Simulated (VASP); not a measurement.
Here is a VASP 6.6.1 calculation.

Contents of INCAR:

```
ALGO = Normal
DIPOL = 0.5 0.5 0.556
EDIFF = 1E-7
ENCUT = 520
GGA = PE
IDIPOL = 3
ISIF = 2
ISMEAR = 0
IVDW = 12
LASPH = T
LCHARG = F
LDIPOL = T
LREAL = Auto
LUSENCCL = F
LWAVE = F
NBANDS = 186
NELM = 100
PREC = Accurate
SIGMA = 0.1
```

The input KPOINTS:

```
k-points
0
Gamma
  4 4 1
```

POSCAR

```
Cu27H5C4N
1.0
    7.6685730420      0.0000000000      0.0000000000
    3.8342865210      6.6411790651      0.0000000000
    0.0000000000      0.0000000000     22.1742424462
Cu N C H
27 1 4 5
Direct
    0.1111111111      0.1111111111      0.4058763235
    0.4444444444      0.1111111111      0.4058763235
    0.7777777778      0.1111111111      0.4058763235
    0.1111111111      0.4444444444      0.4058763235
    0.4444444445      0.4444444444      0.4058763235
    0.7777777778      0.4444444444      0.4058763235
    0.1111111111      0.7777777778      0.4058763235
    0.4444444444      0.7777777778      0.4058763235
    0.7777777778      0.7777777778      0.4058763235
   -0.1121770816      0.2225357541      0.4978891304
    0.2229746608      0.2225357541      0.4978891304
    0.5551142694      0.2231047946      0.4986556740
   -0.1109298563      0.5551930460      0.4976657988
    0.2222904335      0.5544727011      0.4978474469
    0.5565701988      0.5544727011      0.4978474469
   -0.1108251859      0.8890602642      0.4975391241
    0.2217141029      0.8899051276      0.4967441940
    0.5550982550      0.8890602642      0.4975391241
    0.0011257755     -0.0008121299      0.5893382962
    0.3330196877     -0.0008121299      0.5893382962
    0.6680137853     -0.0026942372      0.5890472992
    0.0000197968      0.3332937398      0.5893673749
    0.3315175687      0.3329382016      0.5909747384
    0.6688775631      0.3329382016      0.5909747384
   -0.0011401983      0.6673684807      0.5894853196
    0.3312346731      0.6708639871      0.5870518220
    0.6671050510      0.6673684807      0.5894853196
    0.3695674893      0.5941983547      0.7162471117
    0.2816833917      0.4758571411      0.7137812896
    0.4353708231      0.2760003241      0.7122075420
    0.6219621861      0.2760003241      0.7122075420
    0.5757928005      0.4758571411      0.7137812896
    0.2938606862      0.7456119610      0.7093058786
    0.1195094720      0.5414811936      0.7144900512
    0.4158841777      0.1453828779      0.7127934756
    0.7720662777      0.1453828779      0.7127934756
    0.6723426677      0.5414811936      0.7144900512
```

Potentials or basis: VASP PAW PBE potentials, release 64 (Cu, N, C, H).

Launch:

```sh
$ cat potpaw_PBE.64/Cu/POTCAR potpaw_PBE.64/N/POTCAR potpaw_PBE.64/C/POTCAR potpaw_PBE.64/H/POTCAR > POTCAR
$ mpirun -np 1 vasp_std > vasp.out
```

(1) Estimate the band gap on the k mesh.

(2) Estimate the dispersion energy per atom.

(3) Estimate the largest force.

Results:

(1) zero (an odd number of electrons rules out a gap without spin polarisation).

(2) -0.312 eV.

(3) 0.090 eV/Å.

Run time: the PBE+D3(BJ) single point behind this (37 atoms in its input) needed 3.2 min on one NVIDIA H100 GPU, with one MPI rank of AMD EPYC 7R13 (Zen 3). The host was shared, so the time is rough.
